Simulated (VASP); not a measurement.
# Hf4Te (P6_3/mmc) in VASP: further runs

Hf4Te is run at these levels: PBE; tasks: single point.

All numbers are computed with VASP 6.6.1; they aren't measurements. Logs are shortened: lines on timing, memory, paths and dates and some standing lists are left out, and cuts for length are marked.

**1. The cell of the first run**

It takes space group P6_3/mmc (No. 194, hexagonal). The conventional cell has a = 3.417 Å, b = 3.417 Å, c = 23.006 Å, α = 90.00°, β = 90.00°, γ = 120.00°. Hf (site symmetry 3m) has 12 Hf at 3.07 to 3.42 Å within 4.0 Å. Within 3.9 Å of Hf (site symmetry 3m) lie 3 Te at 2.92 Å and 9 Hf at 3.07 to 3.42 Å. Within 3.9 Å of Te (site symmetry -6m2) lie 6 Hf at 2.92 Å and 6 Te at 3.42 Å.

**2. Single point, PBE**

The input, INCAR:

```
  ALGO = Normal
  EDIFF = 1E-6
  ENCUT = 500
  GGA = PE
  GGA_COMPAT = F
  ISIF = 2
  ISMEAR = 0
  LASPH = T
  LCHARG = T
  LELF = T
  LREAL = F
  LVHAR = T
  LWAVE = F
  NBANDS = 57
  NELM = 120
  PREC = Accurate
  SIGMA = 0.1
```

The input, KPOINTS:

```
k-points
0
Gamma
  6 6 1
```

The input, POSCAR:

```
Hf4Te
1.0
    3.4167739153      0.0000000000      0.0000000000
   -1.7083869577      2.9590130096      0.0000000000
    0.0000000000      0.0000000000     23.0064439931
Hf Te
8 2
Direct
    0.3333333333      0.6666666667      0.5542120350
    0.6666666667      0.3333333333      0.4457879650
    0.3333333333      0.6666666667      0.3437766302
    0.3333333333      0.6666666667      0.1562233698
    0.6666666667      0.3333333333      0.6562233698
    0.6666666667      0.3333333333      0.8437766302
    0.6666666667      0.3333333333      0.0542120350
    0.3333333333      0.6666666667      0.9457879650
    0.0000000000      0.0000000000      0.2500000000
    0.0000000000      0.0000000000      0.7500000000
```

Potentials or basis: VASP PAW PBE potentials, release 64 (Hf_pv, Te).

On the command line:

```bash
> cat potpaw_PBE.64/Hf_pv/POTCAR potpaw_PBE.64/Te/POTCAR > POTCAR
> mpirun -np 1 vasp_std > vasp.out
```

OUTCAR:

```text
EDIFF = 1E-6
   ENCUT = 500
   GGA = PE
   ISIF = 2
   ISMEAR = 0
   LASPH = T
   LREAL = F
   NELM = 120
   PREC = Accurate

 ion  position               nearest neighbor table
   1  0.333  0.667  0.554-   5 3.07   5 3.07   5 3.07   2 3.18   2 3.18   2 3.18
   2  0.667  0.333  0.446-   3 3.07   3 3.07   3 3.07   1 3.18   1 3.18   1 3.18
   3  0.333  0.667  0.344-   9 2.92   9 2.92   9 2.92   2 3.07   2 3.07   2 3.07
   4  0.333  0.667  0.156-   9 2.92   9 2.92   9 2.92   7 3.07   7 3.07   7 3.07
   5  0.667  0.333  0.656-  10 2.92  10 2.92  10 2.92   1 3.07   1 3.07   1 3.07
   6  0.667  0.333  0.844-  10 2.92  10 2.92  10 2.92   8 3.07   8 3.07   8 3.07
   7  0.667  0.333  0.054-   4 3.07   4 3.07   4 3.07   8 3.18   8 3.18   8 3.18
   8  0.333  0.667  0.946-   6 3.07   6 3.07   6 3.07   7 3.18   7 3.18   7 3.18
   9  0.000  0.000  0.250-   3 2.92   4 2.92   3 2.92   4 2.92   3 2.92   4 2.92
  10  0.000  0.000  0.750-   5 2.92   6 2.92   5 2.92   6 2.92   5 2.92   6 2.92

  LATTYP: Found a hexagonal cell.
 ALAT       =     3.4167739153
 C/A-ratio  =     6.7333820040

  Lattice vectors:

 A1 = (   3.4167739153,   0.0000000000,   0.0000000000)
 A2 = (  -1.7083869577,   2.9590130096,   0.0000000000)
 A3 = (   0.0000000000,   0.0000000000,  23.0064439931)

Analysis of symmetry for initial positions (statically):
=====================================================================
 Subroutine PRICEL returns:
 Original cell was already a primitive cell.

 Routine SETGRP: Setting up the symmetry group for a
 hexagonal supercell.

 Subroutine GETGRP returns: Found 24 space group operations
 (whereof 12 operations were pure point group operations)
 out of a pool of 24 trial point group operations.

The static configuration has the point symmetry D_3d.
 The point group associated with its full space group is D_6h.

Analysis of symmetry for dynamics (positions and initial velocities):
=====================================================================
 Subroutine PRICEL returns:
 Original cell was already a primitive cell.

 Routine SETGRP: Setting up the symmetry group for a
 hexagonal supercell.

 Subroutine GETGRP returns: Found 24 space group operations
 (whereof 12 operations were pure point group operations)
 out of a pool of 24 trial point group operations.

The dynamic configuration has the point symmetry D_3d.
 The point group associated with its full space group is D_6h.

[... 103 lines left out ...]
   ISYM   =      2    0-nonsym 1-usesym 2-fastsym
   POTIM  = 0.5000    time-step for ionic-motion
   TEBEG  =    0.0;   TEEND  =   0.0 temperature during run
   PSTRESS=    0.0 pullay stress
   NELECT =      92.0000    total number of electrons
   NUPDOWN=      -1.0000    fix difference up-down
   EMIN   =  10.00;   EMAX   =-10.00  energy-range for DOS
   EFERMI =   0.00;   METHOD = LEGACY
   ISMEAR =     0;   SIGMA  =   0.10  broadening in eV -4-tet -1-fermi 0-gaus
   EFERMI_NEDOS =   21; number of points for ismear=-14 and -15
   IALGO  =     38    algorithm
   IMIX   =      4    mixing-type and parameters
     AMIX     =   0.40;   BMIX     =  1.00
     AMIX_MAG =   1.60;   BMIX_MAG =  1.00
  volume/ion in A,a.u.               =      23.26       156.97
  Fermi-wavevector in a.u.,A,eV,Ry     =   1.201711  2.270904 19.648288  1.444108
  Thomas-Fermi vector in A             =   2.337512
   LORBIT       =      0    0 simple, 1 ext, 2 COOP (PROOUT), +10 PAW based schemes
   GGA     = PE    functional components
   LHFCALC =     F    Hartree Fock is set to
   AEXX    =    0.0000 exact exchange contribution
   IVDW    =     0    specifies the selected vdW correction
   LEPSILON=     F    determine dielectric tensor
   LRPA    =     F    only Hartree local field effects (RPA)
 non-spin polarized calculation
 Gauss-broadening in eV      SIGMA  =   0.10
  energy-cutoff  :      500.00
  volume of cell :      232.60
 maximum number of plane-waves:      5951
 NGX is ok and might be reduce to    28

 number of electron      91.9999993 magnetization

 Free energy of the ion-electron system (eV)
  ---------------------------------------------------
  ext. energy  EPLUGINS =         0.00000000
  ---------------------------------------------------
  free energy    TOTEN  =       -87.27602273 eV

  energy without entropy =      -87.22839298  energy(sigma->0) =      -87.25220786

 E-fermi :   5.9360     XC(G=0): -11.0621

 val. band max:        5.9258257214   @ k =   0.1667   0.0000   0.0000
 cond. band min:       6.0398215292   @ k =   0.3333   0.3333   0.0000
 fundamental gap:      0.1139958079
 Fermi energy:         5.9359891799

 k-point     1 :       0.0000    0.0000    0.0000
  band No.  band energies     occupation
      1     -25.2918      2.00000
      2     -25.2823      2.00000
      3     -25.1915      2.00000
      4     -25.1761      2.00000
      5     -24.8568      2.00000
      6     -24.8467      2.00000
[... 409 lines left out ...]
     56       8.2929      0.00000
     57       8.6968      0.00000

------------------------ aborting loop because EDIFF is reached ----------------------------------------

  FORCE on cell =-STRESS in cart. coord.  units (eV):
  Direction    XX          YY          ZZ          XY          YZ          ZX
  --------------------------------------------------------------------------------------
  -------------------------------------------------------------------------------------
  Total       -0.4946725     -0.4946725     -1.2186251      0.0000000     -0.0000000     -0.0000000
  in kB       -3.4073423     -3.4073423     -8.3939827      0.0000000     -0.0000000     -0.0000000
  external PRESSURE =      -5.0695558 kB  Pullay stress =       0.0000000 kB

 VOLUME and BASIS-vectors are now :
 -----------------------------------------------------------------------------
  energy-cutoff  :      500.00
  volume of cell :      232.60
      direct lattice vectors                 reciprocal lattice vectors
     3.416773915  0.000000000  0.000000000     0.292673740  0.168975262  0.000000000
    -1.708386958  2.959013010  0.000000000     0.000000000  0.337950525  0.000000000
     0.000000000  0.000000000 23.006443993     0.000000000  0.000000000  0.043466083

 POSITION                                       TOTAL-FORCE (eV/Angst)
 -----------------------------------------------------------------------------------
     -0.00000      1.97268     12.75045        -0.000000     -0.000000      0.018252
      1.70839      0.98634     10.25600         0.000000      0.000000     -0.018252
     -0.00000      1.97268      7.90908        -0.000000      0.000000      0.042748
     -0.00000      1.97268      3.59414        -0.000000      0.000000     -0.042748
      1.70839      0.98634     15.09737         0.000000     -0.000000     -0.042748
      1.70839      0.98634     19.41230         0.000000      0.000000      0.042748
      1.70839      0.98634      1.24723        -0.000000      0.000000      0.018252
     -0.00000      1.97268     21.75922        -0.000000     -0.000000     -0.018252
      0.00000      0.00000      5.75161        -0.000000     -0.000000     -0.000000
      0.00000      0.00000     17.25483         0.000000      0.000000     -0.000000
 -----------------------------------------------------------------------------------
    total drift:                                0.000000     -0.000000      0.000000

  FREE ENERGIE OF THE ION-ELECTRON SYSTEM (eV)
  ---------------------------------------------------
  free  energy   TOTEN  =       -87.2760227310 eV

  energy  without entropy=      -87.2283929839  energy(sigma->0) =      -87.25220786
```

OSZICAR:

```text
N       E                     dE             d eps       ncg     rms          rms(c)
DAV:   1     0.441600554221E+03    0.44160E+03   -0.47916E+04   822   0.146E+03
DAV:   2    -0.556937094772E+02   -0.49729E+03   -0.48169E+03   925   0.371E+02
DAV:   3    -0.897828329442E+02   -0.34089E+02   -0.32327E+02  1076   0.578E+01
DAV:   4    -0.909042984468E+02   -0.11215E+01   -0.11003E+01   988   0.102E+01
DAV:   5    -0.909367009031E+02   -0.32402E-01   -0.32227E-01  1044   0.158E+00    0.125E+02
DAV:   6    -0.881529434525E+02    0.27838E+01   -0.43041E+00   948   0.864E+00    0.705E+01
DAV:   7    -0.879074477579E+02    0.24550E+00   -0.76293E+00   972   0.102E+01    0.938E+00
DAV:   8    -0.873590590113E+02    0.54839E+00   -0.34116E+00  1000   0.648E+00    0.591E+00
DAV:   9    -0.872806464357E+02    0.78413E-01   -0.50509E-01   995   0.265E+00    0.228E+00
DAV:  10    -0.872822657290E+02   -0.16193E-02   -0.59390E-02  1019   0.924E-01    0.835E-01
DAV:  11    -0.872759730541E+02    0.62927E-02   -0.29098E-02  1012   0.679E-01    0.368E-01
DAV:  12    -0.872760750082E+02   -0.10195E-03   -0.32355E-03  1011   0.245E-01    0.401E-01
DAV:  13    -0.872760270861E+02    0.47922E-04   -0.33171E-04  1060   0.792E-02    0.758E-02
DAV:  14    -0.872760264442E+02    0.64191E-06   -0.26467E-05  1028   0.202E-02    0.490E-02
DAV:  15    -0.872760244951E+02    0.19491E-05   -0.79473E-06   932   0.138E-02    0.410E-02
DAV:  16    -0.872760224471E+02    0.20480E-05   -0.47072E-06   915   0.110E-02    0.143E-02
DAV:  17    -0.872760227310E+02   -0.28385E-06   -0.10836E-06   580   0.421E-03
   1 F= -.87276023E+02 E0= -.87252208E+02  d E =-.476297E-01
```

It took 2.7 min on 1 thread of Intel Xeon (Emerald Rapids), shared host; peak memory 0.37 GiB.

What came out:

```yaml
Free_energy: -87.2760 eV
Pressure: -0.5 GPa
Largest_force: 0.043 eV/Å
Band_gap_on_the_k_mesh: zero (bands 46 and 47 overlap by 1.14 eV)
```

Forces in eV/Å, atoms in the order of the input:
```
Hf   0.000  0.000  0.018
Hf   0.000  0.000 -0.018
Hf   0.000  0.000  0.043
Hf   0.000  0.000 -0.043
Hf   0.000  0.000 -0.043
Hf   0.000  0.000  0.043
Hf   0.000  0.000  0.018
Hf   0.000  0.000 -0.018
Te   0.000  0.000  0.000
Te   0.000  0.000  0.000
```

Levels at points of the mesh, in eV from the Fermi level:
```
           k point  band 42  band 43  band 44  band 45  band 46  band 47  band 48  band 49  band 50  band 51
(0.00, 0.00, 0.00)     0.53     0.53     0.62     0.63     0.63     0.67     0.67     0.85     0.85     0.87
(0.50, 0.00, 0.00)    -1.25    -1.02    -0.88    -0.86    -0.77     0.44     0.64     0.86     0.96     0.97
```

Caveat: spin-orbit coupling is left out, which moves the levels of the heavy elements.

**3. Single point, PBE**

This run uses another cell than the first one, of 27.56 Å³/atom.

The input, INCAR:

```
PREC     = Accurate       # precision mode
ENCUT    = 500            # plane-wave cutoff, eV
EDIFF    = 1E-6           # SCF threshold, eV
ISMEAR   = 0              # smearing method
SIGMA    = 0.2            # smearing width, eV
LREAL    = F              # projectors in reciprocal space
LASPH    = T              # aspherical terms in the spheres
NELM     = 120            # most SCF steps
ALGO     = Normal         # electronic algorithm
ISIF     = 2              # what is computed and relaxed
LWAVE    = F              # write WAVECAR
LCHARG   = F              # write CHGCAR
GGA      = PE             # functional
NBANDS   = 57             # bands
GGA_COMPAT= F
```

The input, KPOINTS:

```
Automatic mesh
0
Gamma
  3 3 3
```

The input, POSCAR:

```
Hf4Te
1.0
    7.6575872944      0.0000000000      0.0000000000
   -3.8287936472      6.6316651287      0.0000000000
    0.0000000000      0.0000000000      5.4280074656
Hf Te
8 2
Direct
    0.8734256360      0.7468512720      0.2500000000
    0.2531487280      0.1265743640      0.2500000000
    0.8734256360      0.1265743640      0.2500000000
    0.1265743640      0.2531487280      0.7500000000
    0.7468512720      0.8734256360      0.7500000000
    0.1265743640      0.8734256360      0.7500000000
    0.3333333333      0.6666666667      0.2500000000
    0.6666666667      0.3333333333      0.7500000000
    0.3333333333      0.6666666667      0.7500000000
    0.6666666667      0.3333333333      0.2500000000
```

Potentials or basis: VASP PAW PBE potentials, release 64 (Hf_pv, Te).

On the command line:

```bash
> cat potpaw_PBE.64/Hf_pv/POTCAR potpaw_PBE.64/Te/POTCAR > POTCAR
> mpirun -np 1 vasp_std > vasp.out
```

It took 2.7 min on 1 thread of Intel Xeon (Emerald Rapids), shared host; peak memory 0.37 GiB.

It converged, with:

```yaml
Free_energy: -81.1359 eV
Pressure: -0.3 GPa
Largest_force: 0.083 eV/Å
Band_gap_on_the_k_mesh: zero (bands 46 and 47 overlap by 0.52 eV)
```

Forces on the atoms (eV/Å):
```
Hf   0.000  0.083  0.000
Hf  -0.072 -0.041  0.000
Hf   0.072 -0.041  0.000
Hf   0.000 -0.083  0.000
Hf   0.072  0.041  0.000
Hf  -0.072  0.041  0.000
Hf   0.000  0.000  0.000
Hf   0.000  0.000  0.000
Te   0.000  0.000  0.000
Te   0.000  0.000  0.000
```

Stress tensor (GPa, compression positive):
```
-0.39  0.00  0.00
 0.00 -0.39  0.00
 0.00  0.00 -0.15
```

Levels at points of the mesh, in eV from the Fermi level:
| k point | band 41 | band 42 | band 43 | band 44 | band 45 | band 46 | band 47 | band 48 | band 49 | band 50 |
| --- | --- | --- | --- | --- | --- | --- | --- | --- | --- | --- |
| (0.00, 0.00, 0.00) | -1.00 | -1.00 | -0.36 | -0.18 | -0.18 | 0.45 | 0.62 | 0.62 | 0.72 | 0.72 |

Caveat: the k points lie up to 0.39 Å⁻¹ apart, too coarse for converged energies and pressures of a metal; spin-orbit coupling is left out, which moves the levels of the heavy elements.

The gap in the log of VASP goes by the Fermi energy; the results here count the filled bands.